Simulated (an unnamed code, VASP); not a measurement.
**One calculation of CoO, two programs**

INCAR

```
PREC = Accurate
ENCUT = 600
EDIFF = 1E-6
ISMEAR = 1
SIGMA = 0.15
LREAL = False
LASPH = True
NELM = 200
ALGO = Normal
ISIF = 2
LWAVE = False
LCHARG = False
ISPIN = 2
MAGMOM = 2.5 0
LORBIT = 11
LMAXMIX = 4
NBANDS = 18
GGA_COMPAT = False
```

The input KPOINTS:

```
regular mesh
0
Gamma
  11 11 11
```

POSCAR

```
CoO
1.0
   -1.4772158519      1.4772158519      2.0642308684
    1.4772158519     -1.4772158519      2.0642308684
    1.4772158519      1.4772158519     -2.0642308684
Co O
1 1
Direct
    0.0000000000      0.0000000000      0.0000000000
    0.5000000000      0.5000000000      0.0000000000
```

Input for the unnamed code:

```yaml
crystal:
  lattice:
    - [-1.4772158519430667, 1.4772158519430667, 2.0642308684186492]
    - [1.4772158519430667, -1.4772158519430667, 2.0642308684186492]
    - [1.4772158519430667, 1.4772158519430667, -2.0642308684186492]
  atoms:
    - { symbol: Co, position: [0.0, 0.0, 0.0], spin: 2.5 }
    - { symbol: O, position: [0.5, 0.5, 0.0] }
kpoints:
  mp_grid:
    grid: [11, 11, 11]
hamiltonian:
  xc: lda
  pseudopotentials:
    kind: all_electron
    lapw: {}
magnetization:
  spin_polarized: true
scf:
  occupations:
    method: cold
    width: 0.15
```

Alike in both runs: task single point; functional LDA; k mesh 11 × 11 × 11; collinear spin.

|  | VASP | unnamed code |
| --- | --- | --- |
| version | VASP 6.6.1 | unnamed code |
| potentials or method | VASP PAW LDA potentials, release 64 (Co, O), cutoff 600 eV | all-electron (LAPW or listed datasets) |
| occupations | methfessel-paxton of order 1, width 0.15 eV | cold, width 0.15 eV |

```tsv
	VASP	unnamed code	unnamed code less VASP
net moment per atom (μB)	1.15	1.23	+0.086
size of the moment on the site where the two differ most (μB)	2.05	2.19	+0.145
```

LDA's correlation is that of Perdew and Zunger in VASP and of Perdew and Wang (1992) in the unnamed code. Site moments also hang on the region over which each program counts them. The unnamed code ran all-electron here, and VASP with PAW potentials. The unnamed code's warnings: stability check not made.

How long it took:

|  | unnamed code | VASP |
| --- | --- | --- |
| wall time | 67 s | not given |
| run on | 1 thread | 1 core |
| processor | Arm Neoverse V1 | Intel Xeon 8259CL |
| launch command | not recorded | `mpirun -np 1 vasp_std > vasp.out` |

Each time is that of a single run on a host shared with other jobs, which can slow it. A run may also have computed things that aren't shown. The unnamed code was a development build.
